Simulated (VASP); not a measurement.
# SiC62 (a cell with a defect) in VASP: notebook

The runs below take SiC62 (a cell with a defect) through single point, relaxation of the atoms, with PBEsol, r2SCAN.

All numbers are computed with VASP 6.6.1; they aren't measurements. Logs are shortened: lines on timing, memory, paths and dates and some standing lists are left out, and cuts for length are marked.

### 1 The cell of the first run

The cell holds a defect, 63 atoms: a = 7.108 Å, b = 7.108 Å, c = 7.108 Å, α = 90.00°, β = 90.00°, γ = 90.00°.

### 2 Single point, PBEsol

INCAR reads:

```
SYSTEM = SiC62
ALGO = Normal ; EDIFF = 1E-6
ENCUT = 520 ; GGA = PS
GGA_COMPAT = .False. ; ISIF = 2
ISMEAR = -1 ; ISYM = -1
LASPH = .True. ; LCHARG = .True.
LELF = .True. ; LREAL = Auto
LVHAR = .True. ; LWAVE = .False.
NBANDS = 163 ; NELM = 120
PREC = Accurate ; SIGMA = 0.05
```

KPOINTS reads:

```
explicit points
1
Reciprocal
  0.25000000   0.25000000   0.25000000 1
```

POSCAR reads:

```
SiC62
1.0
    7.1076060000      0.0000000000      0.0000000000
    0.0000000000      7.1076060000      0.0000000000
    0.0000000000      0.0000000000      7.1076060000
C Si
62 1
Direct
    0.9999440000      0.9998960000      0.9995150000
    0.0113800000      0.0113330000      0.5007800000
    0.9969950000      0.5028100000      0.0025630000
    0.0036320000      0.4959710000      0.4996200000
    0.5028590000      0.9969480000      0.0025640000
    0.4960180000      0.0035870000      0.4996250000
    0.4995060000      0.4994560000      0.9992660000
    0.1248270000      0.1247800000      0.1244060000
    0.1453730000      0.1453260000      0.6427180000
    0.1217320000      0.6286210000      0.1215550000
    0.1244740000      0.6240740000      0.6250620000
    0.6286690000      0.1216850000      0.1215580000
    0.6241240000      0.1244250000      0.6250670000
    0.6243660000      0.6243170000      0.1252550000
    0.6327440000      0.6326920000      0.6362640000
    0.2495080000      0.2494610000      0.0031810000
    0.2498830000      0.7496200000      0.9978710000
    0.2456690000      0.7546310000      0.4994080000
    0.7496680000      0.2498340000      0.9978740000
    0.7546770000      0.2456210000      0.4994090000
    0.7499680000      0.7499190000      0.0008620000
    0.7526090000      0.7525590000      0.5017850000
    0.3755260000      0.3754790000      0.1235250000
    0.3329970000      0.3329460000      0.6493550000
    0.3763350000      0.8734590000      0.1220870000
    0.3747930000      0.8770600000      0.6255370000
    0.8735050000      0.3762870000      0.1220890000
    0.8771080000      0.3747430000      0.6255340000
    0.8755600000      0.8755110000      0.1254520000
    0.8812260000      0.8811770000      0.6251000000
    0.2507530000      0.0002270000      0.2477870000
    0.2536500000      0.0016680000      0.7558460000
    0.2448990000      0.5019670000      0.2438870000
    0.2424180000      0.4949170000      0.7569220000
    0.7524300000      0.9998790000      0.2510920000
    0.7509310000      0.0005030000      0.7494600000
    0.7512140000      0.4978250000      0.2480120000
    0.7524010000      0.5011970000      0.7526410000
    0.3827930000      0.1161810000      0.3570980000
    0.3784460000      0.1192850000      0.8844620000
    0.3594990000      0.6371740000      0.3633420000
    0.3747550000      0.6237170000      0.8750240000
    0.8810670000      0.1254420000      0.3771500000
    0.8756630000      0.1253800000      0.8746420000
    0.8749150000      0.6255660000      0.3740710000
    0.8757490000      0.6258390000      0.8764080000
    0.0002730000      0.2507050000      0.2477900000
    0.0017160000      0.2536010000      0.7558450000
    0.9999270000      0.7523810000      0.2510890000
    0.0005520000      0.7508820000      0.7494580000
    0.5020150000      0.2448540000      0.2438870000
    0.4949670000      0.2423690000      0.7569240000
    0.4978740000      0.7511670000      0.2480120000
    0.5012490000      0.7523520000      0.7526430000
    0.1162280000      0.3827460000      0.3571000000
    0.1193320000      0.3783970000      0.8844610000
    0.1254890000      0.8810220000      0.3771470000
    0.1254280000      0.8756150000      0.8746400000
    0.6372200000      0.3594530000      0.3633420000
    0.6237660000      0.3747060000      0.8750250000
    0.6256170000      0.8748660000      0.3740750000
    0.6258890000      0.8757010000      0.8764090000
    0.4779600000      0.4779120000      0.5058500000
```

Potentials or basis: VASP PAW PBE potentials, release 64 (C, Si).

Started as:

```
cat potpaw_PBE.64/C/POTCAR potpaw_PBE.64/Si/POTCAR > POTCAR
mpirun -np 1 vasp_std > vasp.out
```

OUTCAR:

```text
SYSTEM = SiC62
   EDIFF = 1E-6
   ENCUT = 520
   GGA = PS
   ISIF = 2
   ISMEAR = -1
   ISYM = -1
   LASPH = .True.
   LREAL = Auto
   NELM = 120
   PREC = Accurate

 ion  position               nearest neighbor table
   1  1.000  1.000  1.000-  44 1.54  58 1.54   8 1.54  29 1.54
   2  0.011  0.011  0.501-  43 1.51  57 1.51  30 1.58   9 1.68
   3  0.997  0.503  0.003-  56 1.50  27 1.52  10 1.52  46 1.52
   4  0.004  0.496  0.500-  55 1.52  28 1.53  11 1.54  45 1.58
   5  0.503  0.997  0.003-  40 1.50  25 1.52  12 1.52  62 1.52
   6  0.496  0.004  0.500-  39 1.52  26 1.53  13 1.54  61 1.58
[... 9 lines left out ...]
  16  0.250  0.249  0.003-   8 1.52  23 1.53  56 1.55  40 1.55
  17  0.250  0.750  0.998-  10 1.53  42 1.53  58 1.53  25 1.54
[... 6 lines left out ...]
  24  0.333  0.333  0.649-  52 1.52  34 1.52  63 1.78   9 1.89
  25  0.376  0.873  0.122-   5 1.52  53 1.52  17 1.54  31 1.55
  26  0.375  0.877  0.626-   6 1.53  32 1.54  18 1.55  54 1.55
  27  0.874  0.376  0.122-   3 1.52  37 1.52  19 1.54  47 1.55
  28  0.877  0.375  0.626-   4 1.53  48 1.54  20 1.55  38 1.55
  29  0.876  0.876  0.125-  49 1.53  35 1.53   1 1.54  21 1.54
  30  0.881  0.881  0.625-  50 1.54  36 1.54  22 1.56   2 1.58
  31  0.251  0.000  0.248-  39 1.47   8 1.53  57 1.53  25 1.55
  32  0.254  0.002  0.756-   9 1.51  40 1.52  58 1.53  26 1.54
  33  0.245  0.502  0.244-  55 1.48  41 1.52  10 1.53  23 1.55  63 2.50
  34  0.242  0.495  0.757-  56 1.51  24 1.52  11 1.56  42 1.56  63 2.45
  35  0.752  1.000  0.251-  29 1.53  61 1.54  12 1.54  43 1.56
  36  0.751  0.001  0.749-  30 1.54  44 1.54  13 1.54  62 1.55
  37  0.751  0.498  0.248-  59 1.52  27 1.52  14 1.54  45 1.55
  38  0.752  0.501  0.753-  15 1.51  46 1.53  60 1.55  28 1.55
  39  0.383  0.116  0.357-  31 1.47  51 1.48   6 1.52
  40  0.378  0.119  0.884-   5 1.50  52 1.51  32 1.52  16 1.55
  41  0.359  0.637  0.363-  18 1.51  53 1.52  33 1.52  63 1.74
  42  0.375  0.624  0.875-   7 1.53  17 1.53  54 1.55  34 1.56
  43  0.881  0.125  0.377-   2 1.51  20 1.51  47 1.53  35 1.56
  44  0.876  0.125  0.875-  48 1.53  19 1.53   1 1.54  36 1.54
  45  0.875  0.626  0.374-  49 1.54  22 1.55  37 1.55   4 1.58
  46  0.876  0.626  0.876-   3 1.52  38 1.53  21 1.54  50 1.55
  47  0.000  0.251  0.248-  55 1.47   8 1.53  43 1.53  27 1.55
  48  0.002  0.254  0.756-   9 1.51  56 1.52  44 1.53  28 1.54
  49  1.000  0.752  0.251-  29 1.53  45 1.54  10 1.54  57 1.56
  50  0.001  0.751  0.749-  30 1.54  58 1.54  11 1.54  46 1.55
  51  0.502  0.245  0.244-  39 1.48  59 1.52  12 1.53  23 1.55  63 2.50
  52  0.495  0.242  0.757-  40 1.51  24 1.52  13 1.56  60 1.56  63 2.45
  53  0.498  0.751  0.248-  41 1.52  25 1.52  14 1.54  61 1.55
  54  0.501  0.752  0.753-  15 1.51  62 1.53  42 1.55  26 1.55
  55  0.116  0.383  0.357-  47 1.47  33 1.48   4 1.52
  56  0.119  0.378  0.884-   3 1.50  34 1.51  48 1.52  16 1.55
  57  0.125  0.881  0.377-   2 1.51  18 1.51  31 1.53  49 1.56
  58  0.125  0.876  0.875-  32 1.53  17 1.53   1 1.54  50 1.54
  59  0.637  0.359  0.363-  20 1.51  37 1.52  51 1.52  63 1.74
[... 194 lines left out ...]
   NELECT =     252.0000    total number of electrons
   NUPDOWN=      -1.0000    fix difference up-down
   EMIN   =  10.00;   EMAX   =-10.00  energy-range for DOS
   EFERMI =   0.00;   METHOD = LEGACY
   ISMEAR =    -1;   SIGMA  =   0.05  broadening in eV -4-tet -1-fermi 0-gaus
   EFERMI_NEDOS =   21; number of points for ismear=-14 and -15
   IALGO  =     38    algorithm
   IMIX   =      4    mixing-type and parameters
     AMIX     =   0.40;   BMIX     =  1.00
     AMIX_MAG =   1.60;   BMIX_MAG =  1.00
  volume/ion in A,a.u.               =       5.70        38.46
  Fermi-wavevector in a.u.,A,eV,Ry     =   1.454850  2.749269 28.797950  2.116590
  Thomas-Fermi vector in A             =   2.571953
   LORBIT       =      0    0 simple, 1 ext, 2 COOP (PROOUT), +10 PAW based schemes
   GGA     = PS    functional components
   LHFCALC =     F    Hartree Fock is set to
   AEXX    =    0.0000 exact exchange contribution
   IVDW    =     0    specifies the selected vdW correction
   LEPSILON=     F    determine dielectric tensor
   LRPA    =     F    only Hartree local field effects (RPA)
 non-spin polarized calculation
  energy-cutoff  :      520.00
  volume of cell :      359.06
 maximum number of plane-waves:      9651
 NGX is ok and might be reduce to    54

 number of electron     252.0000011 magnetization

 Free energy of the ion-electron system (eV)
  ---------------------------------------------------
  ext. energy  EPLUGINS =         0.00000000
  ---------------------------------------------------
  free energy    TOTEN  =      -592.41188708 eV

  energy without entropy =     -592.41181036  energy(sigma->0) =     -592.41184872

 E-fermi :  10.9619     XC(G=0): -13.4401

 val. band max:       10.4473853124   @ k =   0.2500   0.2500   0.2500
 cond. band min:      11.4763602961   @ k =   0.2500   0.2500   0.2500
 fundamental gap:      1.0289749837
 Fermi energy:        10.9618728092

 k-point     1 :       0.2500    0.2500    0.2500
  band No.  band energies     occupation
      1     -11.3458      2.00000
      2     -10.3189      2.00000
      3     -10.2223      2.00000
      4      -9.9660      2.00000
      5      -9.1592      2.00000
      6      -9.1062      2.00000
[... 130 lines left out ...]
    137      15.9127      0.00000
    138      16.3448      0.00000
 [bands above 138 left out]

------------------------ aborting loop because EDIFF is reached ----------------------------------------

  FORCE on cell =-STRESS in cart. coord.  units (eV):
  Direction    XX          YY          ZZ          XY          YZ          ZX
  --------------------------------------------------------------------------------------
  -------------------------------------------------------------------------------------
  Total        9.7081511      9.7132497     43.9202169    -16.4080753     -5.0283316     -5.0269542
  in kB       43.3188654     43.3416158    195.9769629    -73.2146830    -22.4369828    -22.4308369
  external PRESSURE =      94.2124813 kB  Pullay stress =       0.0000000 kB

 VOLUME and BASIS-vectors are now :
 -----------------------------------------------------------------------------
  energy-cutoff  :      520.00
  volume of cell :      359.06
      direct lattice vectors                 reciprocal lattice vectors
     7.107606000  0.000000000  0.000000000     0.140694349  0.000000000  0.000000000
     0.000000000  7.107606000  0.000000000     0.000000000  0.140694349  0.000000000
     0.000000000  0.000000000  7.107606000     0.000000000  0.000000000  0.140694349

 POSITION                                       TOTAL-FORCE (eV/Angst)
 -----------------------------------------------------------------------------------
      7.10721      7.10687      7.10416         0.000409      0.000527      0.007310
      0.08088      0.08055      3.55935         0.008711      0.007962      0.029362
      7.08625      3.57378      0.01822        -0.008997      0.008665      0.008160
      0.02581      3.52517      3.55110         0.003054      0.000958      0.003062
      3.57412      7.08591      0.01822         0.008037     -0.009285      0.009151
      3.52550      0.02549      3.55114         0.002040      0.001715      0.002054
[... 55 lines left out ...]
      4.44857      6.22414      6.22917        -0.002732      0.004046      0.002269
      3.39715      3.39681      3.59538        -0.004722     -0.004134     -0.001802
 -----------------------------------------------------------------------------------
    total drift:                                0.033106      0.032052     -0.066313

  FREE ENERGIE OF THE ION-ELECTRON SYSTEM (eV)
  ---------------------------------------------------
  free  energy   TOTEN  =      -592.4118870788 eV

  energy  without entropy=     -592.4118103570  energy(sigma->0) =     -592.41184872
```

It took 4.8 min on 1 thread of Intel Xeon 8259CL, shared host; peak memory 0.4 GiB.

What came out:

```yaml
Free_energy: -592.4119 eV
Pressure: 9.4 GPa
Largest_force: 0.048 eV/Å
Band_gap_on_the_k_mesh: 1.03 eV
```

Forces in eV/Å, atoms in the order of the input:
```
C    0.000  0.001  0.007
C    0.009  0.008  0.029
C   -0.009  0.009  0.008
C    0.003  0.001  0.003
C    0.008 -0.009  0.009
C    0.002  0.002  0.002
C    0.012  0.012  0.012
C   -0.010 -0.009  0.001
C    0.003  0.003 -0.038
C    0.002  0.008  0.006
C    0.001 -0.006 -0.004
C    0.007  0.003  0.004
C   -0.006  0.001 -0.005
C   -0.004 -0.004 -0.005
C   -0.005 -0.003 -0.002
C   -0.002 -0.003 -0.002
C    0.001 -0.003 -0.002
C    0.000 -0.004  0.015
C   -0.003  0.000 -0.003
C   -0.004  0.000  0.016
C   -0.001 -0.002 -0.002
C   -0.002  0.000  0.003
C    0.007  0.008  0.002
C   -0.010 -0.011 -0.045
C   -0.011  0.006 -0.001
C    0.003 -0.004 -0.003
C    0.007 -0.010 -0.001
C   -0.003  0.002 -0.002
C    0.000  0.000 -0.009
C    0.006  0.007 -0.020
C   -0.013 -0.012 -0.006
C    0.006 -0.006 -0.005
C    0.014  0.007 -0.006
C    0.008  0.026 -0.008
C    0.001  0.006  0.007
C    0.001 -0.005  0.001
C   -0.002  0.007  0.002
C   -0.001 -0.007  0.001
C   -0.020  0.024  0.035
C   -0.011  0.001 -0.003
C    0.002  0.005 -0.005
C    0.003 -0.006 -0.004
C    0.002 -0.013 -0.006
C   -0.003 -0.002  0.001
C   -0.002 -0.004  0.009
C    0.003 -0.002  0.003
C   -0.013 -0.012 -0.007
C   -0.006  0.006 -0.005
C    0.005  0.000  0.007
C   -0.004  0.000  0.000
C    0.007  0.014 -0.005
C    0.026  0.009 -0.007
C    0.008 -0.001  0.003
C   -0.007 -0.001  0.000
C    0.024 -0.021  0.035
C    0.002 -0.012 -0.003
C   -0.012  0.001 -0.006
C   -0.002 -0.004  0.001
C    0.005  0.002 -0.004
C   -0.005  0.004 -0.005
C   -0.004 -0.002  0.008
C   -0.003  0.004  0.002
Si  -0.005 -0.004 -0.002
```

Stress tensor (GPa, compression positive):
```
 4.33 -7.32 -2.24
-7.32  4.33 -2.24
-2.24 -2.24 19.60
```

Caveat: the PAW data sets were made with another functional, which shifts forces and pressure a little.

[end of part 1 of 3]
